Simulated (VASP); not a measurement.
# AlNi (P4/mmm) in VASP: single point with PBEsol

Aim: the single point of AlNi with PBEsol.

Everything below comes from runs of VASP 6.6.1. Logs are shortened: lines on timing, memory, paths and dates and some standing lists are left out, and cuts for length are marked.

### Step 1. The cell of the first run

Symmetry: P4/mmm, No. 123, tetragonal system. The conventional cell has a = 2.858 Å, b = 2.858 Å, c = 2.869 Å, α = 90.00°, β = 90.00°, γ = 90.00°. Al (site symmetry 4/mmm) has 8 Ni at 2.48 Å and 6 Al at 2.86 to 2.87 Å within 3.3 Å. Within 3.3 Å of Ni (site symmetry 4/mmm) lie 8 Al at 2.48 Å and 6 Ni at 2.86 to 2.87 Å.

### Step 2. Single point, PBEsol

INCAR reads:

```
SYSTEM = AlNi
  PREC = Accurate
  ENCUT = 600
  EDIFF = 1E-6
  ISMEAR = 0
  SIGMA = 0.1
  LREAL = .False.
  LASPH = .True.
  NELM = 120
  ALGO = Normal
  ISIF = 2
  LWAVE = .False.
  LCHARG = .False.
  GGA = PS
  NBANDS = 14
  GGA_COMPAT = .False.
```

KPOINTS reads:

```
regular mesh
0
Gamma
  16 16 14
  0 0 0
```

POSCAR reads:

```
AlNi
1.0
    2.0211996418     -2.0211459310      0.0000000000
    2.0211996418      2.0211459310      0.0000000000
    0.0000000000      0.0000000000      2.8688666946
Al Ni
1 1
Direct
    0.0000000000      0.0000000000      0.0000000000
    0.5000000000      0.5000000000      0.5000000000
```

Potentials or basis: VASP PAW PBE potentials, release 64 (Al, Ni).

Started as:

```console
cat potpaw_PBE.64/Al/POTCAR potpaw_PBE.64/Ni/POTCAR > POTCAR
mpirun -np 1 vasp_std > vasp.out
```

OUTCAR:

```text
SYSTEM = AlNi
   PREC = Accurate
   ENCUT = 600
   EDIFF = 1E-6
   ISMEAR = 0
   LREAL = .False.
   LASPH = .True.
   NELM = 120
   ISIF = 2
   GGA = PS

 ion  position               nearest neighbor table
   1  0.000  0.000  0.000-   2 2.48   2 2.48   2 2.48   2 2.48   2 2.48   2 2.48   2 2.48   2 2.48

   2  0.500  0.500  0.500-   1 2.48   1 2.48   1 2.48   1 2.48   1 2.48   1 2.48   1 2.48   1 2.48

  LATTYP: Found a base centered orthorhombic cell.
 ALAT       =     4.0422918620
 B/A-ratio  =     1.0000265744
 C/A-ratio  =     0.7097129036

  Lattice vectors:

 A1 = (  -2.0211996418,  -2.0211459310,   0.0000000000)
 A2 = (   2.0211996418,  -2.0211459310,   0.0000000000)
 A3 = (   0.0000000000,   0.0000000000,   2.8688666946)

Analysis of symmetry for initial positions (statically):
=====================================================================
 Subroutine PRICEL returns:
 Original cell was already a primitive cell.

 Routine SETGRP: Setting up the symmetry group for a
 base centered orthorhombic supercell.

 Subroutine GETGRP returns: Found  8 space group operations
 (whereof  8 operations were pure point group operations)
 out of a pool of  8 trial point group operations.

The static configuration has the point symmetry D_2h.

Analysis of symmetry for dynamics (positions and initial velocities):
=====================================================================
 Subroutine PRICEL returns:
 Original cell was already a primitive cell.

 Routine SETGRP: Setting up the symmetry group for a
 base centered orthorhombic supercell.

 Subroutine GETGRP returns: Found  8 space group operations
 (whereof  8 operations were pure point group operations)
 out of a pool of  8 trial point group operations.

The dynamic configuration has the point symmetry D_2h.

 Subroutine INISYM returns: Found  8 space group operations
 (whereof  8 operations are pure point group operations),
 and found     1 'primitive' translations

----------------------------------------------------------------------------------------

                                     Primitive cell

  volume of cell :      23.4394

  direct lattice vectors                    reciprocal lattice vectors
     2.021199642 -2.021145931  0.000000000     0.247377839 -0.247384413  0.000000000
     2.021199642  2.021145931  0.000000000     0.247377839  0.247384413  0.000000000
     0.000000000  0.000000000  2.868866695     0.000000000  0.000000000  0.348569699

  length of vectors
     2.858369967  2.858369967  2.868866695     0.349849744  0.349849744  0.348569699

  position of ions in fractional coordinates (direct lattice)
     0.000000000  0.000000000  0.000000000
[... 91 lines left out ...]
   EMIN   =  10.00;   EMAX   =-10.00  energy-range for DOS
   EFERMI =   0.00;   METHOD = LEGACY
   ISMEAR =     0;   SIGMA  =   0.10  broadening in eV -4-tet -1-fermi 0-gaus
   EFERMI_NEDOS =   21; number of points for ismear=-14 and -15
   IALGO  =     38    algorithm
   IMIX   =      4    mixing-type and parameters
     AMIX     =   0.40;   BMIX     =  1.00
     AMIX_MAG =   1.60;   BMIX_MAG =  1.00
  volume/ion in A,a.u.               =      11.72        79.09
  Fermi-wavevector in a.u.,A,eV,Ry     =   1.345055  2.541786 24.615310  1.809174
  Thomas-Fermi vector in A             =   2.472999
   LORBIT       =      0    0 simple, 1 ext, 2 COOP (PROOUT), +10 PAW based schemes
   GGA     = PS    functional components
   LHFCALC =     F    Hartree Fock is set to
   AEXX    =    0.0000 exact exchange contribution
   IVDW    =     0    specifies the selected vdW correction
   LEPSILON=     F    determine dielectric tensor
   LRPA    =     F    only Hartree local field effects (RPA)
 non-spin polarized calculation
 Gauss-broadening in eV      SIGMA  =   0.10
  energy-cutoff  :      600.00
  volume of cell :       23.44
 maximum number of plane-waves:       804
   NGX = 11   NGY = 11   NGZ = 11

 number of electron      13.0000011 magnetization

 Free energy of the ion-electron system (eV)
  ---------------------------------------------------
  ext. energy  EPLUGINS =         0.00000000
  ---------------------------------------------------
  free energy    TOTEN  =       -11.58877551 eV

  energy without entropy =      -11.58520263  energy(sigma->0) =      -11.58698907

 E-fermi :  10.1517     XC(G=0): -12.2633

 val. band max:       10.1356960140   @ k =   0.2500   0.0625   0.3571
 cond. band min:      10.1670580981   @ k =   0.4375   0.3125   0.5000
 fundamental gap:      0.0313620841
 Fermi energy:        10.1517186245

 k-point     1 :       0.0000    0.0000    0.0000
  band No.  band energies     occupation
      1      -1.1155      2.00000
      2       6.8304      2.00000
      3       6.8312      2.00000
      4       8.5785      2.00000
      5       8.5785      2.00000
      6       8.5870      2.00000
      7      15.6558      0.00000
      8      15.7886      0.00000
      9      15.7887      0.00000
     10      18.3586      0.00000
     11      18.3887      0.00000
     12      24.2526      0.00000
     13      31.2673      0.00000
     14      31.3017      0.00000
[... 377 lines left out ...]
      1      -0.9692      2.00000
      2       6.8354      2.00000
      3       6.8542      2.00000
      4       8.5206      2.00000
      5       8.5408      2.00000
      6       8.5576      2.00000
      7      14.9061      0.00000
      8      15.2449      0.00000
      9      15.8499      0.00000
     10      18.7361      0.00000
     11      19.5079      0.00000
     12      24.7429      0.00000
     13      29.5665      0.00000
     14      30.3432      0.00000

 [... further k-points ...]

------------------------ aborting loop because EDIFF is reached ----------------------------------------

  FORCE on cell =-STRESS in cart. coord.  units (eV):
  Direction    XX          YY          ZZ          XY          YZ          ZX
  --------------------------------------------------------------------------------------
  -------------------------------------------------------------------------------------
  Total        0.0152775      0.0162794      0.0180459      0.0000000      0.0000000      0.0000000
  in kB        1.0442792      1.1127628      1.2335082      0.0000000      0.0000000      0.0000000
  external PRESSURE =       1.1301834 kB  Pullay stress =       0.0000000 kB

 VOLUME and BASIS-vectors are now :
 -----------------------------------------------------------------------------
  energy-cutoff  :      600.00
  volume of cell :       23.44
      direct lattice vectors                 reciprocal lattice vectors
     2.021199642 -2.021145931  0.000000000     0.247377839 -0.247384413  0.000000000
     2.021199642  2.021145931  0.000000000     0.247377839  0.247384413  0.000000000
     0.000000000  0.000000000  2.868866695     0.000000000  0.000000000  0.348569699

 POSITION                                       TOTAL-FORCE (eV/Angst)
 -----------------------------------------------------------------------------------
      0.00000      0.00000      0.00000        -0.000000      0.000000      0.000000
      2.02120      0.00000      1.43443         0.000000      0.000000      0.000000
 -----------------------------------------------------------------------------------
    total drift:                                0.000000     -0.000000     -0.000000

  FREE ENERGIE OF THE ION-ELECTRON SYSTEM (eV)
  ---------------------------------------------------
  free  energy   TOTEN  =       -11.5887755146 eV

  energy  without entropy=      -11.5852026325  energy(sigma->0) =      -11.58698907
```

stdout:

```text
POSCAR found type information on POSCAR AlNi
 POSCAR found :  2 types and       2 ions
 scaLAPACK will be used
 -----------------------------------------------------------------------------
|                                                                             |
|                                                                             |
|     You enforced a specific xc type in the INCAR file but a different       |
|     I HOPE YOU KNOW WHAT YOU ARE DOING!                                     |
|                                                                             |
 -----------------------------------------------------------------------------

 LDA part: xc-table for (Slater+PW92), standard interpolation
 POSCAR, INCAR and KPOINTS ok, starting setup
 FFT: planning ... GRIDC
 FFT: planning ... GRID_SOFT
 FFT: planning ... GRID
 WAVECAR not read
 entering main loop
```

Run time: 74 s. Hardware: 1 thread of Intel Xeon (Emerald Rapids), shared host; peak memory 0.34 GiB.

Results:

| Property | Result |
| --- | --- |
| Free energy | -11.5888 eV |
| Pressure | 0.1 GPa |
| Band gap on the k mesh | zero (an odd number of electrons rules out a gap without spin polarisation) |

Caveat: the PAW data sets were made with another functional, which shifts forces and pressure a little. Spin polarisation is off, so any magnetic state and its effect on volume and gap are missing.

The gap in the log of VASP goes by the Fermi energy; the results here count the filled bands.